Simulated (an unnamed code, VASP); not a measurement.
**Hg2SbI in VASP and in the unnamed code**

```xyz
4
Lattice="5.4328 0.0000 0.0000 -2.7164 4.7050 0.0000 0.0000 0.0000 6.1689" Properties=species:S:1:pos:R:3 pbc="T T T"
Hg    0.0000    3.1367    3.0845
Hg    2.7164    1.5683    3.0845
Sb    0.0000    0.0000    3.0845
I     0.0000    0.0000    0.0000
```

Alike in both runs: functional PBE; k mesh 3 × 3 × 3; occupations gaussian, width 0.15 eV; no spin polarisation.

The unnamed code relaxed the structure, and its values are those at the end. VASP's run is a single point on that final structure, the one shown.

|  | VASP | unnamed code |
| --- | --- | --- |
| version | VASP 6.6.1 | unnamed code |
| potentials or method | VASP PAW PBE potentials, release 64 (Hg, Sb, I) | scalar-relativistic, plane waves, PAW |
| plane-wave cutoff (eV) | 500 | 420 |
| valence electrons in the cell | 36 | 72 |

```tsv
	VASP	unnamed code	unnamed code less VASP
gap on the k mesh at the Fermi level (eV)	none	none	-
pressure (GPa)	0.2	0.2	-0.01
```

A gap of «none» marks a metal or a gap that the smearing closes. With one functional, cell and mesh, what is left measures potentials, basis and numerics. VASP's potentials hold 36 valence electrons a cell and the unnamed code's 72, so a difference there can come from the potentials and not from the codes.

The k mesh is coarse, so the values compare programs but aren't converged. Spin-orbit coupling is off throughout.

Run times:

- unnamed code: 15 s of wall time on 1 thread of an Arm Neoverse V2, started by `dft run input.yaml --threads 1 --pin off --max-ram 2560MiB --backend cpu --events-out ev --progress --plain --runs-dir out`.

Each time is that of a single run on a shared host, so it is rough. The unnamed code's time covers its whole relaxation, of 5 steps. The unnamed code was a development build. These times show the scale of the cost.
